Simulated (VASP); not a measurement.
A run of VASP 6.6.1:

The input INCAR:

```
SYSTEM = Li5Ru2
PREC     = Accurate       ! precision mode
ENCUT    = 750            ! plane-wave cutoff, eV
EDIFF    = 1E-7           ! SCF threshold, eV
ISMEAR   = 0              ! smearing method
SIGMA    = 0.1            ! smearing width, eV
LREAL    = .FALSE.        ! projectors in reciprocal space
LASPH    = .TRUE.         ! aspherical terms in the spheres
NELM     = 120            ! most SCF steps
ALGO     = Normal         ! electronic algorithm
ISIF     = 3              ! what is computed and relaxed
LWAVE    = .FALSE.        ! write WAVECAR
LCHARG   = .FALSE.        ! write CHGCAR
GGA      = PE             ! functional
IBRION   = 2              ! ionic algorithm
NSW      = 90             ! ionic steps
EDIFFG   = -0.04          ! ionic threshold
GGA_COMPAT= .FALSE.      
NELMIN   = 4
```

Contents of KPOINTS:

```
regular mesh
0
G
  6 6 2
  0 0 0
```

The input POSCAR:

```
Li5Ru2
1.0
    3.4239495200      0.0000000000      0.0000000000
   -1.7119747600      2.9652272700      0.0000000000
    0.0000000000      0.0000000000      8.0669143500
Li Ru
5 2
Direct
    0.3333333300      0.6666666700      0.3275024500
    0.6666666700      0.3333333300      0.3275024500
    0.6666666700      0.3333333300      0.6724975500
    0.3333333300      0.6666666700      0.6724975500
    0.0000000000      0.0000000000      0.0000000000
    0.3333333300      0.6666666700      0.0000000000
    0.6666666700      0.3333333300      0.0000000000
```

Potentials or basis: VASP PAW PBE potentials, release 64 (Li_sv, Ru_pv).

The run is started by

```console
$ cat potpaw_PBE.64/Li_sv/POTCAR potpaw_PBE.64/Ru_pv/POTCAR > POTCAR
$ mpirun -np 1 vasp_std > vasp.out
```

Hardware: 1 thread of AMD EPYC 7R43 64-Core Processor (Zen 3), with other jobs on the host.

**Question.** Estimate the wall time of this run.

**Answer.** Wall time 9 min on 1 thread of AMD EPYC 7R43 64-Core Processor (Zen 3) (shared host), peak memory 0.24 GiB. Counts: scf iterations 137, k points 14, ion steps 10.
